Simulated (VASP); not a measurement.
Here is a VASP 6.6.1 calculation.

INCAR

```
ALGO = Normal
EDIFF = 1E-6
ENCUT = 520
GGA = PE
GGA_COMPAT = F
ISIF = 2
ISMEAR = 1
LASPH = T
LCHARG = T
LELF = T
LREAL = Auto
LVHAR = T
LWAVE = F
NBANDS = 124
NELM = 120
PREC = Accurate
SIGMA = 0.1
```

File KPOINTS:

```
k-points
0
Gamma
  3 3 2
```

File POSCAR:

```
Co12Si22As
1.0
    0.0000000000      5.3602887400      5.3602887400
    5.3602887400      0.0000000000      5.3602887400
    8.0404331200      8.0404331200      0.0000000000
Co Si As
12 22 1
Direct
    0.0022392589      0.0015429939     -0.0009014193
    0.0022244772      0.0015862961      0.3314248954
    0.0038519547      0.0030454848      0.6641075013
   -0.0060472202      0.5005284160      0.0056897396
    0.0015431793      0.5016331709      0.3293650628
    0.0001405237      0.5059425738      0.6634145984
    0.5012564024     -0.0067854499      0.0057132405
    0.5022860213      0.0008922878      0.3293663535
    0.5067013040     -0.0006585275      0.6634575247
    0.5032182607      0.5025238190     -0.0045398856
    0.4901600477      0.4895017266      0.3487086784
    0.4965354114      0.4957899749      0.6663339611
    0.3753147706      0.3746285700      0.2493757258
    0.1265561086      0.1258079860      0.0835067509
    0.1272923329      0.1266337303      0.4135698831
    0.3733442019      0.3725868340      0.9172870470
    0.3746070029      0.8686014728      0.2543854773
    0.1285864951      0.6253584611      0.0813649737
    0.3828204064      0.8693939131      0.5772453196
    0.1191085255      0.6293893674      0.4147968479
    0.3816975245      0.8721080698      0.9186650345
    0.1214341968      0.6254621232      0.7541521828
    0.8692933141      0.3739349518      0.2543644552
    0.6260745535      0.1278952848      0.0813629499
    0.8701528716      0.3820675492      0.5772525587
    0.6300304467      0.1184440436      0.4148066138
    0.8728111568      0.3810081204      0.9186444491
    0.6262346032      0.1206895680      0.7542026965
    0.8765148063      0.8758421729      0.2486714000
    0.6188994949      0.6181668228      0.0940465059
    0.8779657778      0.8772438624      0.5820462056
    0.6259163575      0.6252456468      0.4157095399
    0.8732184254      0.8724721337      0.9174220682
    0.6264082683      0.6256287886      0.7452604564
    0.1313055495      0.1305786443      0.7467438858
```

Potentials or basis: VASP PAW PBE potentials, release 64 (Co, Si, As).

Run with:

```bash
$ cat potpaw_PBE.64/Co/POTCAR potpaw_PBE.64/Si/POTCAR potpaw_PBE.64/As/POTCAR > POTCAR
$ mpirun -np 1 vasp_std > vasp.out
```

Task: Estimate the band gap on the k mesh.

Result: Zero (an odd number of electrons rules out a gap without spin polarisation).

Task: Predict the pressure.

Result: -0.3 GPa.

Forces in eV/Å, atoms in the order of the input:
```
Co   0.002  0.002 -0.005
Co   0.002  0.003 -0.003
Co  -0.008 -0.011 -0.001
Co  -0.003  0.002  0.001
Co  -0.001  0.002 -0.002
Co   0.003 -0.007  0.008
Co   0.001 -0.002  0.001
Co   0.000  0.001 -0.002
Co  -0.006  0.001  0.009
Co   0.001  0.001  0.000
Co  -0.001  0.000  0.006
Co   0.003  0.005 -0.004
Si  -0.001 -0.002  0.001
Si   0.005  0.003  0.002
Si  -0.002 -0.002 -0.004
Si   0.007  0.004 -0.005
Si  -0.001 -0.001  0.004
Si   0.000  0.003 -0.002
Si  -0.003 -0.001  0.004
Si  -0.004 -0.003 -0.003
Si   0.000 -0.001  0.000
Si   0.006 -0.002 -0.003
Si   0.000 -0.001  0.004
Si   0.003  0.002 -0.002
Si  -0.002 -0.005  0.003
Si  -0.003 -0.002 -0.003
Si  -0.002  0.000  0.000
Si  -0.005  0.003 -0.003
Si   0.003  0.003 -0.004
Si  -0.001 -0.002  0.002
Si   0.004  0.004  0.003
Si  -0.004 -0.004  0.001
Si  -0.003 -0.004 -0.001
Si   0.006  0.006 -0.003
As   0.005  0.007  0.004
```

Caveat: the run has no spin polarisation. Spin polarisation is off, so any magnetic state and its effect on volume and gap are missing.

Run time: the PBE single point behind this (35 atoms in its input) took 78 min on one MPI rank of Intel Xeon 8259CL. The host was shared, so the time is rough.
